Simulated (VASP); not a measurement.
# Sb (R-3m) in VASP: single point with r2SCAN

Aim: the single point of Sb with r2SCAN.

All numbers are computed with VASP 6.6.1; they aren't measurements. Logs are shortened: lines on timing, memory, paths and dates and some standing lists are left out, and cuts for length are marked.

## Step 1: The cell of the first run

It takes space group R-3m (No. 166, trigonal). Conventional cell: a = 4.341 Å, b = 4.341 Å, c = 11.599 Å, α = 90.00°, β = 90.00°, γ = 120.00°. Within 3.8 Å of Sb (site symmetry 3m) lie 6 Sb at 2.92 to 3.44 Å.

## Step 2: Single point, r2SCAN

POSCAR

```
Sb
1.0
    2.1703924840      1.2530766849      3.8662535104
   -2.1703924840      1.2530766849      3.8662535104
    0.0000000000     -2.5061533697      3.8662535104
Sb
2
Direct
    0.2314526725      0.2314526725      0.2314526725
    0.7685473275      0.7685473275      0.7685473275
```

INCAR.step1

```
SYSTEM = Sb
PREC = Accurate ; ENCUT = 550
ISMEAR = 0 ; SIGMA = 0.1
LREAL = .False. ; LASPH = .True.
NELM = 120 ; NBANDS = 12
GGA = PE ; ALGO = Normal
EDIFF = 1E-5 ; LWAVE = .True.
LCHARG = .False. ; GGA_COMPAT = .False.
```

INCAR.step2

```
SYSTEM = Sb
PREC = Accurate ; ENCUT = 550
EDIFF = 1E-6 ; ISMEAR = 0
SIGMA = 0.1 ; LREAL = .False.
LASPH = .True. ; NELM = 120
ALGO = Normal ; ISIF = 2
LWAVE = .False. ; LCHARG = .False.
METAGGA = R2SCAN ; LMIXTAU = .True.
NBANDS = 12 ; ISTART = 1
GGA_COMPAT = .False.
```

KPOINTS

```
regular mesh
0
Gamma
  12 12 12
  0 0 0
```

Potentials or basis: VASP PAW PBE potentials, release 64 (Sb).

Command:

```sh
$ cat potpaw_PBE.64/Sb/POTCAR > POTCAR
$ cp INCAR.step1 INCAR
$ mpirun -np 1 vasp_std > vasp.out
$ cp INCAR.step2 INCAR
$ mpirun -np 1 vasp_std > vasp.out
```

OUTCAR:

```text
SYSTEM = Sb
   PREC = Accurate
   ENCUT = 550
   EDIFF = 1E-6
   ISMEAR = 0
   LREAL = .False.
   LASPH = .True.
   NELM = 120
   ISIF = 2
   METAGGA = R2SCAN
   ISTART = 1

 ion  position               nearest neighbor table
   1  0.231  0.231  0.231-   2 2.92   2 2.92   2 2.92   2 3.44   2 3.44   2 3.44
   2  0.769  0.769  0.769-   1 2.92   1 2.92   1 2.92   1 3.44   1 3.44   1 3.44

  LATTYP: Found a trigonal (rhomboedric) cell.
 ALAT       =     4.6074636102
 COS(alpha) =     0.5562046764

  Lattice vectors:

 A1 = (   2.1703924840,   1.2530766849,   3.8662535104)
 A2 = (  -2.1703924840,   1.2530766849,   3.8662535104)
 A3 = (   0.0000000000,  -2.5061533697,   3.8662535104)

Analysis of symmetry for initial positions (statically):
=====================================================================
 Subroutine PRICEL returns:
 Original cell was already a primitive cell.

 Routine SETGRP: Setting up the symmetry group for a
 trigonal (rhombohedral) supercell.

 Subroutine GETGRP returns: Found 12 space group operations
 (whereof 12 operations were pure point group operations)
 out of a pool of 12 trial point group operations.

The static configuration has the point symmetry D_3d.

Analysis of symmetry for dynamics (positions and initial velocities):
=====================================================================
 Subroutine PRICEL returns:
 Original cell was already a primitive cell.

 Routine SETGRP: Setting up the symmetry group for a
 trigonal (rhombohedral) supercell.

 Subroutine GETGRP returns: Found 12 space group operations
 (whereof 12 operations were pure point group operations)
 out of a pool of 12 trial point group operations.

The dynamic configuration has the point symmetry D_3d.

 Subroutine INISYM returns: Found 12 space group operations
 (whereof 12 operations are pure point group operations),
 and found     1 'primitive' translations

----------------------------------------------------------------------------------------

                                     Primitive cell

  volume of cell :      63.0896

  direct lattice vectors                    reciprocal lattice vectors
     2.170392484  1.253076685  3.866253510     0.230373079  0.133005959  0.086216109
    -2.170392484  1.253076685  3.866253510    -0.230373079  0.133005959  0.086216109
     0.000000000 -2.506153370  3.866253510     0.000000000 -0.266011919  0.086216109

  length of vectors
     4.607463610  4.607463610  4.607463610     0.279634687  0.279634687  0.279634687

  position of ions in fractional coordinates (direct lattice)
     0.231452672  0.231452672  0.231452672
     0.768547328  0.768547328  0.768547328

  ion indices of the primitive-cell ions
   primitive index   ion index
                 1           1
                 2           2

----------------------------------------------------------------------------------------

 KPOINTS: regular mesh

Automatic generation of k-mesh.
 Grid dimensions read from file:
 generate k-points for:   12   12   12

 Generating k-lattice:

  Cartesian coordinates                     Fractional coordinates (reciprocal lattice)
     0.019197757  0.011083830  0.007184676     0.083333333 -0.000000000  0.000000000
    -0.019197757  0.011083830  0.007184676    -0.000000000  0.083333333  0.000000000
     0.000000000 -0.022167660  0.007184676     0.000000000  0.000000000  0.083333333

  Length of vectors
     0.023302891  0.023302891  0.023302891

  Shift w.r.t. Gamma in fractional coordinates (k-lattice)
     0.000000000  0.000000000  0.000000000

 Subroutine IBZKPT returns following result:
 ===========================================

 Found    189 irreducible k-points:

 Following reciprocal coordinates:
            Coordinates               Weight
  0.000000  0.000000  0.000000      1.000000
  0.083333  0.000000 -0.000000      6.000000
  0.166667  0.000000 -0.000000      6.000000
  0.250000  0.000000 -0.000000      6.000000
  0.333333  0.000000  0.000000      6.000000
  0.416667  0.000000  0.000000      6.000000
[... 16 lines left out ...]
  0.500000  0.166667 -0.000000     12.000000
 -0.416667  0.166667 -0.000000     12.000000
 [... further k-points ...]
   k-points           NKPTS =    189   k-points in BZ     NKDIM =    189   number of bands    NBANDS=     12
   number of dos      NEDOS =    301   number of ions     NIONS =      2
   total plane-waves  NPLWV =  46656
   dimension x,y,z NGX =    36 NGY =   36 NGZ =   36
   dimension x,y,z NGXF=    72 NGYF=   72 NGZF=   72
   ions per type =               2
   NGX,Y,Z   is equivalent  to a cutoff of  12.99, 12.99, 12.99 a.u.
   NGXF,Y,Z  is equivalent  to a cutoff of  25.98, 25.98, 25.98 a.u.
 SYSTEM =  Sb
   PREC   = accura    normal or accurate (medium, high low for compatibility)
   ISTART =      1    job   : 0-new  1-cont  2-samecut
   ICHARG =      0    charge: 1-file 2-atom 10-const
   ISPIN  =      1    spin polarized calculation?
   LNONCOLLINEAR =      F non collinear calculations
   LSORBIT =      F    spin-orbit coupling
   LASPH  =      T    aspherical Exc in radial PAW
   ENCUT  =  550.0 eV  40.42 Ry    6.36 a.u.   8.81  8.81  8.81*2*pi/ulx,y,z
   NELM   =    120;   NELMIN=  2; NELMDL=  0     # of ELM steps
   EDIFF  = 0.1E-05   stopping-criterion for ELM
   LREAL  =      F    real-space projection
   EDIFFG = 0.1E-04   stopping-criterion for IOM
   NSW    =      0    number of steps for IOM
   IBRION =     -1    ionic relax: 0-MD 1-quasi-New 2-CG
   NFREE  =      0    steps in history (QN), initial steepest desc. (CG)
   ISIF   =      2    stress and relaxation
   ISYM   =      2    0-nonsym 1-usesym 2-fastsym
   POTIM  = 0.5000    time-step for ionic-motion
   TEBEG  =    0.0;   TEEND  =   0.0 temperature during run
   PSTRESS=    0.0 pullay stress
   NELECT =      10.0000    total number of electrons
   NUPDOWN=      -1.0000    fix difference up-down
   EMIN   =  10.00;   EMAX   =-10.00  energy-range for DOS
   EFERMI =   0.00;   METHOD = LEGACY
   ISMEAR =     0;   SIGMA  =   0.10  broadening in eV -4-tet -1-fermi 0-gaus
   EFERMI_NEDOS =   21; number of points for ismear=-14 and -15
   IALGO  =     38    algorithm
   IMIX   =      4    mixing-type and parameters
     AMIX     =   0.40;   BMIX     =  1.00
     AMIX_MAG =   1.60;   BMIX_MAG =  1.00
  volume/ion in A,a.u.               =      31.54       212.87
  Fermi-wavevector in a.u.,A,eV,Ry     =   0.885977  1.674253 10.679959  0.784955
  Thomas-Fermi vector in A             =   2.007082
   LORBIT       =      0    0 simple, 1 ext, 2 COOP (PROOUT), +10 PAW based schemes
   METAGGA = R2SCAN    functional components
   LHFCALC =     F    Hartree Fock is set to
   AEXX    =    0.0000 exact exchange contribution
   IVDW    =     0    specifies the selected vdW correction
   LEPSILON=     F    determine dielectric tensor
   LRPA    =     F    only Hartree local field effects (RPA)
 non-spin polarized calculation
 Gauss-broadening in eV      SIGMA  =   0.10
  energy-cutoff  :      550.00
  volume of cell :       63.09
 maximum number of plane-waves:      1868
   NGX = 17   NGY = 17   NGZ = 17

 number of electron      10.0000000 magnetization

 Free energy of the ion-electron system (eV)
  ---------------------------------------------------
  ext. energy  EPLUGINS =         0.00000000
  ---------------------------------------------------
  free energy    TOTEN  =       -51.39344233 eV

  energy without entropy =      -51.39281366  energy(sigma->0) =      -51.39312800

 E-fermi :   6.7711     XC(G=0):  -9.7850

 val. band max:        6.7270804051   @ k =   0.4167   0.3333   0.3333
 cond. band min:       6.7715285632   @ k =   0.3333   0.1667   0.1667
 fundamental gap:      0.0444481582
 Fermi energy:         6.7710817056

 k-point     1 :       0.0000    0.0000    0.0000
  band No.  band energies     occupation
      1      -6.3405      2.00000
      2       1.6802      2.00000
      3       4.4955      2.00000
      4       4.8088      2.00000
      5       4.8088      2.00000
      6       8.6434      0.00000
      7       9.3728      0.00000
      8       9.3728      0.00000
      9      12.3052      0.00000
     10      12.3052      0.00000
     11      12.5270      0.00000
     12      13.8984      0.00000

 k-point     2 :       0.0833    0.0000   -0.0000
  band No.  band energies     occupation
      1      -6.2624      2.00000
      2       1.3370      2.00000
      3       4.5331      2.00000
      4       4.7806      2.00000
      5       4.9096      2.00000
      6       8.6686      0.00000
      7       9.1860      0.00000
      8       9.2256      0.00000
      9      11.9108      0.00000
     10      12.2789      0.00000
     11      12.2790      0.00000
     12      14.4091      0.00000

 k-point     3 :       0.1667    0.0000   -0.0000
  band No.  band energies     occupation
      1      -6.0292      2.00000
      2       0.5173      2.00000
      3       4.5244      2.00000
      4       4.7103      2.00000
      5       5.2013      2.00000
      6       8.4876      0.00000
      7       8.7791      0.00000
      8       8.8256      0.00000
      9      11.6489      0.00000
     10      12.1777      0.00000
     11      12.5173      0.00000
     12      15.5471      0.00000
[... 286 lines left out ...]
 k-point    23 :       0.5000    0.1667   -0.0000
  band No.  band energies     occupation
      1      -4.1027      2.00000
      2      -2.6419      2.00000
      3       3.0285      2.00000
      4       3.9539      2.00000
      5       4.8467      2.00000
      6       8.2556      0.00000
      7       8.4223      0.00000
      8       9.5469      0.00000
      9      12.6821      0.00000
     10      14.9033      0.00000
     11      15.6947      0.00000
     12      16.2798      0.00000

 k-point    24 :      -0.4167    0.1667   -0.0000
  band No.  band energies     occupation
      1      -3.8122      2.00000
      2      -2.9937      2.00000
      3       2.8724      2.00000
      4       4.2762      2.00000
      5       4.9900      2.00000
      6       7.7614      0.00000
      7       8.0657      0.00000
      8       9.8421      0.00000
      9      13.5384      0.00000
     10      14.2335      0.00000
     11      14.8307      0.00000
     12      16.9080      0.00000

 [... further k-points ...]

------------------------ aborting loop because EDIFF is reached ----------------------------------------

  FORCE on cell =-STRESS in cart. coord.  units (eV):
  Direction    XX          YY          ZZ          XY          YZ          ZX
  --------------------------------------------------------------------------------------
  -------------------------------------------------------------------------------------
  Total        0.0599113      0.0599113      0.0378010      0.0000000      0.0000000      0.0000000
  in kB        1.5214640      1.5214640      0.9599680      0.0000000      0.0000000      0.0000000
  external PRESSURE =       1.3342987 kB  Pullay stress =       0.0000000 kB

 VOLUME and BASIS-vectors are now :
 -----------------------------------------------------------------------------
  energy-cutoff  :      550.00
  volume of cell :       63.09
      direct lattice vectors                 reciprocal lattice vectors
     2.170392484  1.253076685  3.866253510     0.230373079  0.133005959  0.086216109
    -2.170392484  1.253076685  3.866253510    -0.230373079  0.133005959  0.086216109
     0.000000000 -2.506153370  3.866253510     0.000000000 -0.266011919  0.086216109

 POSITION                                       TOTAL-FORCE (eV/Angst)
 -----------------------------------------------------------------------------------
      0.00000      0.00000      2.68456         0.000000      0.000000      0.054296
      0.00000      0.00000      8.91420         0.000000     -0.000000     -0.054296
 -----------------------------------------------------------------------------------
    total drift:                                0.000000     -0.000000      0.000000

  FREE ENERGIE OF THE ION-ELECTRON SYSTEM (eV)
  ---------------------------------------------------
  free  energy   TOTEN  =       -51.3934423336 eV

  energy  without entropy=      -51.3928136604  energy(sigma->0) =      -51.39312800
```

Run time: 21 min. Hardware: 1 thread of Oxide Virtual Turin-like, shared host; peak memory 0.27 GiB.

Results:

```
Free energy            : -51.3934 eV
Pressure               : 0.1 GPa
Largest force          : 0.054 eV/Å
Band gap on the k mesh : zero (bands 5 and 6 overlap by 0.15 eV)
```

Forces in eV/Å, atoms in the order of the input:
```
Sb   0.000  0.000  0.054
Sb   0.000  0.000 -0.054
```

Levels at points of the mesh, in eV from the Fermi level:
| k point | band 1 | band 2 | band 3 | band 4 | band 5 | band 6 | band 7 | band 8 | band 9 | band 10 |
| --- | --- | --- | --- | --- | --- | --- | --- | --- | --- | --- |
| (0.00, 0.00, 0.00) | -13.11 | -5.09 | -2.28 | -1.96 | -1.96 | 1.87 | 2.60 | 2.60 | 5.53 | 5.53 |
| (0.50, 0.00, 0.00) | -10.76 | -9.89 | -2.26 | -2.17 | -0.37 | -0.15 | 0.30 | 0.70 | 7.81 | 8.20 |
| (0.50, 0.50, 0.00) | -10.76 | -8.41 | -5.43 | -3.86 | -3.78 | 1.68 | 4.87 | 5.73 | 6.85 | 8.90 |
| (0.50, 0.50, 0.50) | -11.75 | -9.10 | -1.51 | -1.51 | -0.44 | 0.25 | 0.25 | 1.32 | 7.18 | 8.79 |

Caveat: the PAW data sets were made with another functional, which shifts forces and pressure a little; spin-orbit coupling is left out, which moves the levels of the heavy elements.

The gap in the log of VASP goes by the Fermi energy; the results here count the filled bands.